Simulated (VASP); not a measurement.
# SnO2 (R-3m) in VASP: settings compared, part 2 of 2

VASP 6.6.1. Earlier steps stand in the parts before.

### Step 4. Relaxation of cell and atoms, PBE+D4

This run uses another cell than the first one, of 14.50 Å³/atom.

The input, INCAR:

```
SYSTEM = SnO2
PREC = Accurate ; ENCUT = 600
EDIFF = 1E-6 ; ISMEAR = -1
SIGMA = 0.05 ; LREAL = .FALSE.
LASPH = .TRUE. ; NELM = 80
ALGO = Normal ; ISIF = 3
LWAVE = .FALSE. ; LCHARG = .FALSE.
GGA = PE ; IVDW = 13
IBRION = 2 ; NSW = 60
EDIFFG = -0.01
```

The input, KPOINTS:

```
Automatic mesh
0
G
  10 10 10
  0 0 0
```

The input, POSCAR:

```
SnO2
1.0
    1.6170930752      0.9336291223      4.8005925840
   -1.6170930752      0.9336291223      4.8005925840
    0.0000000000     -1.8672582446      4.8005925840
Sn O
1 2
Direct
    0.5000000000      0.5000000000      0.5000000000
    0.7628300000      0.7628300000      0.7628300000
    0.2371700000      0.2371700000      0.2371700000
```

Potentials or basis: VASP PAW PBE potentials, release 64 (Sn_d, O).

Launch:

```
> cat potpaw_PBE.64/Sn_d/POTCAR potpaw_PBE.64/O/POTCAR > POTCAR
> mpirun -np 1 vasp_std > vasp.out
```

OUTCAR:

```text
SYSTEM = SnO2
   PREC = Accurate
   ENCUT = 600
   EDIFF = 1E-6
   ISMEAR = -1
   LREAL = .FALSE.
   LASPH = .TRUE.
   NELM = 80
   ISIF = 3
   GGA = PE
   IVDW = 13
   IBRION = 2
   NSW = 60
   EDIFFG = -0.01

 ion  position               nearest neighbor table
   1  0.500  0.500  0.500-   3 2.13   3 2.13   2 2.13   2 2.13   3 2.13   2 2.13
   2  0.763  0.763  0.763-   1 2.13   1 2.13   1 2.13
   3  0.237  0.237  0.237-   1 2.13   1 2.13   1 2.13

  LATTYP: Found a trigonal (rhomboedric) cell.
 ALAT       =     5.1509554948
 COS(alpha) =     0.8028828391

  Lattice vectors:

 A1 = (   1.6170930752,   0.9336291223,   4.8005925840)
 A2 = (  -1.6170930752,   0.9336291223,   4.8005925840)
 A3 = (   0.0000000000,  -1.8672582446,   4.8005925840)

Analysis of symmetry for initial positions (statically):
=====================================================================
 Subroutine PRICEL returns:
 Original cell was already a primitive cell.

 Routine SETGRP: Setting up the symmetry group for a
 trigonal (rhombohedral) supercell.

 Subroutine GETGRP returns: Found 12 space group operations
 (whereof 12 operations were pure point group operations)
 out of a pool of 12 trial point group operations.

The static configuration has the point symmetry D_3d.

Analysis of symmetry for dynamics (positions and initial velocities):
=====================================================================
 Subroutine PRICEL returns:
 Original cell was already a primitive cell.

 Routine SETGRP: Setting up the symmetry group for a
 trigonal (rhombohedral) supercell.

 Subroutine GETGRP returns: Found 12 space group operations
 (whereof 12 operations were pure point group operations)
 out of a pool of 12 trial point group operations.

The dynamic configuration has the point symmetry D_3d.

 Subroutine INISYM returns: Found 12 space group operations
 (whereof 12 operations are pure point group operations),
 and found     1 'primitive' translations

----------------------------------------------------------------------------------------

                                     Primitive cell

  volume of cell :      43.4866

  direct lattice vectors                    reciprocal lattice vectors
     1.617093075  0.933629122  4.800592584     0.309196797  0.178514854  0.069435872
    -1.617093075  0.933629122  4.800592584    -0.309196797  0.178514854  0.069435872
     0.000000000 -1.867258245  4.800592584     0.000000000 -0.357029708  0.069435872

  length of vectors
     5.150955495  5.150955495  5.150955495     0.363719058  0.363719058  0.363719058

  position of ions in fractional coordinates (direct lattice)
     0.500000000  0.500000000  0.500000000
     0.762830000  0.762830000  0.762830000
     0.237170000  0.237170000  0.237170000

  ion indices of the primitive-cell ions
   primitive index   ion index
                 1           1
                 2           2
                 3           3

----------------------------------------------------------------------------------------

 KPOINTS: Automatic mesh

Automatic generation of k-mesh.
 Grid dimensions read from file:
 generate k-points for:   10   10   10

 Generating k-lattice:

  Cartesian coordinates                     Fractional coordinates (reciprocal lattice)
     0.030919680  0.017851485  0.006943587     0.100000000  0.000000000 -0.000000000
    -0.030919680  0.017851485  0.006943587     0.000000000  0.100000000 -0.000000000
     0.000000000 -0.035702971  0.006943587    -0.000000000 -0.000000000  0.100000000

  Length of vectors
     0.036371906  0.036371906  0.036371906

  Shift w.r.t. Gamma in fractional coordinates (k-lattice)
     0.000000000  0.000000000  0.000000000

 Subroutine IBZKPT returns following result:
 ===========================================

 Found    116 irreducible k-points:

 Following reciprocal coordinates:
            Coordinates               Weight
  0.000000  0.000000  0.000000      1.000000
  0.100000  0.000000  0.000000      6.000000
  0.200000  0.000000  0.000000      6.000000
  0.300000  0.000000 -0.000000      6.000000
  0.400000  0.000000 -0.000000      6.000000
  0.500000  0.000000  0.000000      3.000000
[... 16 lines left out ...]
  0.300000  0.300000  0.000000      6.000000
  0.400000  0.300000  0.000000     12.000000
 [... further k-points ...]
   k-points           NKPTS =    116   k-points in BZ     NKDIM =    116   number of bands    NBANDS=     17
   number of dos      NEDOS =    301   number of ions     NIONS =      3
   total plane-waves  NPLWV =  74088
   dimension x,y,z NGX =    42 NGY =   42 NGZ =   42
   dimension x,y,z NGXF=    84 NGYF=   84 NGZF=   84
   ions per type =               1   2
   NGX,Y,Z   is equivalent  to a cutoff of  13.56, 13.56, 13.56 a.u.
   NGXF,Y,Z  is equivalent  to a cutoff of  27.11, 27.11, 27.11 a.u.
 SYSTEM =  SnO2
   PREC   = accura    normal or accurate (medium, high low for compatibility)
   ISTART =      0    job   : 0-new  1-cont  2-samecut
   ICHARG =      2    charge: 1-file 2-atom 10-const
   ISPIN  =      1    spin polarized calculation?
   LNONCOLLINEAR =      F non collinear calculations
   LSORBIT =      F    spin-orbit coupling
   LASPH  =      T    aspherical Exc in radial PAW
   ENCUT  =  600.0 eV  44.10 Ry    6.64 a.u.  10.29 10.29 10.29*2*pi/ulx,y,z
   NELM   =     80;   NELMIN=  2; NELMDL= -5     # of ELM steps
   EDIFF  = 0.1E-05   stopping-criterion for ELM
   LREAL  =      F    real-space projection
   EDIFFG = -.1E-01   stopping-criterion for IOM
   NSW    =     60    number of steps for IOM
   IBRION =      2    ionic relax: 0-MD 1-quasi-New 2-CG
   NFREE  =      1    steps in history (QN), initial steepest desc. (CG)
   ISIF   =      3    stress and relaxation
   ISYM   =      2    0-nonsym 1-usesym 2-fastsym
   POTIM  = 0.5000    time-step for ionic-motion
   TEBEG  =    0.0;   TEEND  =   0.0 temperature during run
   PSTRESS=    0.0 pullay stress
   NELECT =      26.0000    total number of electrons
   NUPDOWN=      -1.0000    fix difference up-down
   EMIN   =  10.00;   EMAX   =-10.00  energy-range for DOS
   EFERMI =   0.00;   METHOD = LEGACY
   ISMEAR =    -1;   SIGMA  =   0.05  broadening in eV -4-tet -1-fermi 0-gaus
   EFERMI_NEDOS =   21; number of points for ismear=-14 and -15
   IALGO  =     38    algorithm
   IMIX   =      4    mixing-type and parameters
     AMIX     =   0.40;   BMIX     =  1.00
     AMIX_MAG =   1.60;   BMIX_MAG =  1.00
  volume/ion in A,a.u.               =      14.50        97.82
  Fermi-wavevector in a.u.,A,eV,Ry     =   1.379158  2.606231 25.879336  1.902078
  Thomas-Fermi vector in A             =   2.504154
   LORBIT       =      0    0 simple, 1 ext, 2 COOP (PROOUT), +10 PAW based schemes
   GGA     = PE    functional components
   LHFCALC =     F    Hartree Fock is set to
   AEXX    =    0.0000 exact exchange contribution
   IVDW    =    13    specifies the selected vdW correction
   LEPSILON=     F    determine dielectric tensor
   LRPA    =     F    only Hartree local field effects (RPA)
 conjugate gradient relaxation of ions
 non-spin polarized calculation
  energy-cutoff  :      600.00
  volume of cell :       43.49
 maximum number of plane-waves:      1468
 NGX is ok and might be reduce to    42

--------------------------------------- Ionic step        1  -------------------------------------------

 number of electron      26.0000002 magnetization

 Free energy of the ion-electron system (eV)
  ---------------------------------------------------
  ext. energy  EPLUGINS =         0.00000000
  ---------------------------------------------------
  free energy    TOTEN  =       -18.20400661 eV

  energy without entropy =      -18.20400661  energy(sigma->0) =      -18.20400661

 E-fermi :   4.3855     XC(G=0):  -9.9900

 val. band max:        3.3009737525   @ k =  -0.2000   0.2000   0.0000
 cond. band min:       5.2155224527   @ k =   0.0000   0.0000   0.0000
 fundamental gap:      1.9145487002
 Fermi energy:         4.3854998907

 k-point     1 :       0.0000    0.0000    0.0000
  band No.  band energies     occupation
      1     -16.7108      2.00000
      2     -16.5020      2.00000
      3     -16.5020      2.00000
      4     -16.3274      2.00000
      5     -16.3274      2.00000
      6     -14.6317      2.00000
[... 9 lines left out ...]
     16      14.3147      0.00000
     17      14.3147      0.00000
[... 576 lines left out ...]
  FREE ENERGIE OF THE ION-ELECTRON SYSTEM (eV)
  ---------------------------------------------------
  free  energy   TOTEN  =       -18.8536874319 eV

  energy  without entropy=      -18.8536874318  energy(sigma->0) =      -18.85368743

[... ionic steps 4 to 23 ...]

--------------------------------------- Ionic step       24  -------------------------------------------

 number of electron      25.9999999 magnetization

------------------------ aborting loop because EDIFF is reached ----------------------------------------

  DFT-D4 for vdW energy calculation

  Edisp (eV):   -0.74286
[... 71 lines left out ...]
  energy  without entropy=      -18.9082167766  energy(sigma->0) =      -18.90821678

--------------------------------------- Ionic step       26  -------------------------------------------

 number of electron      25.9999999 magnetization

 Free energy of the ion-electron system (eV)
  ---------------------------------------------------
  ext. energy  EPLUGINS =         0.00000000
  ---------------------------------------------------
  free energy    TOTEN  =       -18.16848475 eV

  energy without entropy =      -18.16848474  energy(sigma->0) =      -18.16848474

 E-fermi :   5.9293     XC(G=0): -10.8403

 val. band max:        5.1430592968   @ k =   0.0000   0.0000   0.0000
 cond. band min:       6.5665738240   @ k =   0.0000   0.0000   0.0000
 fundamental gap:      1.4235145272
 Fermi energy:         5.9292751900

 k-point     1 :       0.0000    0.0000    0.0000
  band No.  band energies     occupation
      1     -15.1848      2.00000
      2     -14.9428      2.00000
      3     -14.9428      2.00000
      4     -14.7652      2.00000
      5     -14.7652      2.00000
      6     -13.2675      2.00000
[... 9 lines left out ...]
     16      15.6366      0.00000
     17      15.6366      0.00000
[... 494 lines left out ...]
  FREE ENERGIE OF THE ION-ELECTRON SYSTEM (eV)
  ---------------------------------------------------
  free  energy   TOTEN  =       -18.9082465150 eV

  energy  without entropy=      -18.9082465055  energy(sigma->0) =      -18.90824651

 reached required accuracy - stopping structural energy minimisation
```

Run time: 53 min. Hardware: 1 thread of Intel Xeon Platinum 8175M at 2.50GHz (Skylake/Cascade Lake), shared host; peak memory 0.36 GiB.

What came out:

```
Free energy                           : -18.9082 eV
Relaxed volume                        : 12.79 Å³/atom
Relaxed cell                          : a = 4.604 Å, b = 4.604 Å, c = 4.604 Å, α = 41.27°, β = 41.27°, γ = 41.27°
Space group after relaxing (to 0.1 Å) : R-3m (No. 166)
Energy gained by relaxing             : 20.6 meV/atom
Ionic steps                           : 26
Pressure after relaxing               : 0.0 GPa
Band gap on the k mesh                : 1.42 eV
Dispersion energy per atom            : -0.247 eV
```

The path:
```
step  energy change (eV)  largest force (eV/Å)  pressure (GPa)  volume (Å³)
   1              0.0000                0.0825           -2.63        43.49
   2             -0.0021                0.3627            2.52        42.01
   3             -0.0072                0.1540            0.07        42.68
   4             -0.0133                0.1752            0.07        42.36
   5             -0.0293                0.2405           -0.02        41.42
   6             -0.0480                0.3591            0.38        39.48
   7              0.0037                0.4631            4.91        35.43
   8             -0.0421                0.5068            1.46        38.68
   9             -0.0465                0.4252            0.82        38.59
  10             -0.0527                0.1859           -0.89        38.33
  11             -0.0527                0.1530           -1.15        38.29
  12             -0.0552                0.1318           -0.74        38.14
  13             -0.0589                0.0677            0.55        37.70
  14             -0.0589                0.0591            0.73        37.65
  15             -0.0595                0.0019            0.22        37.74
  16             -0.0597                0.0486           -0.18        37.81
  17             -0.0597                0.0407           -0.08        37.80
  18             -0.0600                0.0415            0.01        37.81
  19             -0.0605                0.0423            0.33        37.83
  20             -0.0601                0.0445            0.97        37.88
  21             -0.0606                0.0425            0.48        37.85
  22             -0.0609                0.0506            0.33        37.93
  23             -0.0613                0.0746           -0.19        38.17
  24             -0.0616                0.0421           -0.03        38.22
  25             -0.0617                0.0019            0.20        38.28
  26             -0.0618                0.0006           -0.04        38.36
```

Final structure:
```cif
data_structure
_symmetry_space_group_name_H-M 'P 1'
_symmetry_Int_Tables_number 1
_cell_length_a 4.6043
_cell_length_b 4.6043
_cell_length_c 4.6043
_cell_angle_alpha 41.273
_cell_angle_beta 41.273
_cell_angle_gamma 41.273
_cell_volume 38.36
loop_
_atom_site_label
_atom_site_type_symbol
_atom_site_fract_x
_atom_site_fract_y
_atom_site_fract_z
_atom_site_occupancy
Sn1 Sn 0.50000 0.50000 0.50000 1
O1 O 0.75519 0.75519 0.75519 1
O2 O 0.24481 0.24481 0.24481 1
```

Caveat: spin-orbit coupling is left out, which moves the levels of the heavy elements. A k mesh can miss the band edges.

### Step 5. Overview

```tsv
task	level	cell	cutoff (eV)	gap on the mesh (eV)	pressure (GPa)	relaxed volume (Å³/atom)	largest force (eV/Å)
single point	PBE	a = 5.219 Å, angles 36.1°, 3 atoms, atomic positions A	520	1.97	0.5	-	0.05
relaxation of cell and atoms	PBE+D3(BJ)	relaxed from a = 5.151 Å, angles 36.6°, 3 atoms, atomic positions B	600	1.45	-0.1	12.89	0.01
relaxation of cell and atoms	PBE+D4	relaxed from a = 5.151 Å, angles 36.6°, 3 atoms, atomic positions B	600	1.42	0.0	12.79	-
```

Alike in all rows: potentials or basis VASP PAW PBE potentials, release 64 (Sn_d, O); no spin polarisation; k mesh 10 × 10 × 10; smearing fermi-dirac 0.05 eV.

Caveats: spin-orbit coupling is left out, which moves the levels of the heavy elements.

Absolute energies hang on the potentials; compare differences alone.
